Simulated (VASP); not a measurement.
The system is GaSi2S2.

```
CELL_PARAMETERS angstrom
3.91846 0.00000 0.00000
0.00000 3.91846 0.00000
0.00000 0.00000 6.13737
ATOMIC_POSITIONS crystal
Ga 0.50000 0.50000 0.50000
Si 0.50000 0.50000 0.84787
Si 0.50000 0.50000 0.15213
S 0.00000 0.50000 0.00000
S 0.50000 0.00000 0.00000
```

The cell was generated, and may not be a known phase.

| Quantity | Value |
| --- | --- |
| Program | VASP 6.6.1 |
| Task | relaxation of cell and atoms |
| Functional | PBE |
| Potentials or basis | VASP PAW PBE potentials, release 64 (Ga_d, Si, S) |
| Cutoff | 500 eV |
| k mesh | 4 × 4 × 3 |
| Occupations | gaussian, width 0.2 eV |
| Spin | no spin polarisation |

At the start: pressure 40.5 GPa; volume 18.85 Å³/atom.

Question: Where does the relaxation end?

Answer: Over 17 steps the energy falls by 950.8 meV/atom and the volume is 32.05 Å³/atom (+70.0 %); space group P4/mmm (No. 123, to 0.1 Å) before and after.

The path:
| step | energy change (eV) | largest force (eV/Å) | pressure (GPa) | volume (Å³) |
| --- | --- | --- | --- | --- |
| 1 | 0.0000 | 10.7052 | 40.53 | 94.24 |
| 2 | -1.0995 | 3.7866 | -4.09 | 173.55 |
| 3 | -1.9504 | 3.8502 | -3.44 | 158.78 |
| 4 | -2.5530 | 3.7256 | -2.85 | 148.09 |
| 5 | -3.5102 | 3.2613 | 5.01 | 119.32 |
| 6 | -4.1442 | 1.2518 | -0.01 | 134.68 |
| 7 | -4.1601 | 1.2337 | -0.06 | 136.37 |
| 8 | -4.2003 | 1.3287 | 0.12 | 139.79 |
| 9 | -4.3141 | 1.4553 | -0.26 | 146.76 |
| 10 | -4.4357 | 1.5997 | -1.76 | 161.25 |
| 11 | -4.7463 | 0.1488 | 0.71 | 156.72 |
| 12 | -4.7477 | 0.0463 | 0.52 | 156.97 |
| 13 | -4.7476 | 0.0204 | 0.58 | 156.88 |
| 14 | -4.7527 | 0.1292 | 0.22 | 159.52 |
| 15 | -4.7527 | 0.1308 | 0.21 | 159.55 |
| 16 | -4.7526 | 0.1675 | -0.21 | 160.96 |
| 17 | -4.7539 | 0.0182 | 0.01 | 160.24 |

Final structure:
```
CELL_PARAMETERS angstrom
4.41089 0.00000 0.00000
0.00000 4.41089 0.00000
0.00000 0.00000 8.23582
ATOMIC_POSITIONS crystal
Ga 0.50000 0.50000 0.50000
Si 0.50000 0.50000 0.85880
Si 0.50000 0.50000 0.14120
S 0.00000 0.50000 0.00000
S 0.50000 0.00000 0.00000
```

Caveat: the k points lie up to 0.36 Å⁻¹ apart in the final cell, too coarse for converged energies and pressures of a metal; the volume moved by over 15 % at a fixed basis, so the end points are rough; an odd number of electrons without spin polarisation forces a metal; a magnetic or distorted state may lie lower.

Time and hardware: the PBE cell relaxation behind this (5 atoms in its input) took 4.5 min (wall time) on one MPI rank of Intel Xeon (Emerald Rapids). Launch command: `mpirun -np 1 vasp_std > vasp.out`. The host was shared with other jobs.
